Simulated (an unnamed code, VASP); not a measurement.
# Two plane-wave programs on CoAuC4N4

```xyz
10
Lattice="5.8826 0.0000 0.0000 0.0000 5.8826 0.0000 0.0000 0.0000 5.8826" Properties=species:S:1:pos:R:3 pbc="T T T"
Co    0.0000    0.0000    0.0000
C     1.1068    1.1068    1.1068
C     1.1068    4.7758    4.7758
C     4.7758    1.1068    4.7758
C     4.7758    4.7758    1.1068
Au    2.9413    2.9413    2.9413
N     1.7823    1.7823    1.7823
N     1.7823    4.1003    4.1003
N     4.1003    1.7823    4.1003
N     4.1003    4.1003    1.7823
```

Alike in both runs: task single point; functional PBE; k mesh 4 × 4 × 4; occupations gaussian, width 0.1 eV; collinear spin.

```csv
,VASP,unnamed code
version,VASP 6.6.1,unnamed code
potentials or method,"VASP PAW PBE potentials, release 64 (Co_sv, C, Au_sv_GW, N)","scalar-relativistic, plane waves, PAW"
plane-wave cutoff (eV),700,420
valence electrons in the cell,72,72
```

The unnamed code gave:

| Property | Result |
| --- | --- |
| gap on the k mesh at the Fermi level (eV) | none |
| pressure (GPa) | 3.4 |
| rms of the force components (eV/Å) | 0.525 |
| net moment per atom (μB) | 0.20 |
| size of the moment on the site where the two differ most (μB) | 1.67 |

Question: Which values does VASP return?

Answer: gap on the k mesh at the Fermi level (eV): none; pressure (GPa): 3.6; rms of the force components (eV/Å): 0.512; net moment per atom (μB): 0.20; size of the moment on the site where the two differ most (μB): 1.76.

Site moments also hang on the region over which each program counts them. Atom by atom the forces differ by 0.175 eV/Å (rms over components). A gap of «none» marks a metal or a gap that the smearing closes.

Neither program's run includes spin-orbit coupling. Noted on VASP's run: the standard files for N, O and F lose accuracy on very short bonds.

Cost of the runs:

|  | VASP | unnamed code |
| --- | --- | --- |
| wall time | not given | 13 s |
| run on | 1 core | 1 thread |
| processor | Intel Xeon Platinum 8488C (Sapphire Rapids) | AMD EPYC 9R45 (Zen 5) |
| launch command | `mpirun -np 1 vasp_std > vasp.out` | `dft run input.yaml --threads 1 --pin off --max-ram 2560MiB --backend cpu --events-out ev --progress --plain --runs-dir out` |

Each run was timed once on a shared host, so it is rough. A run may also have computed things that aren't shown. The unnamed code was a development build.
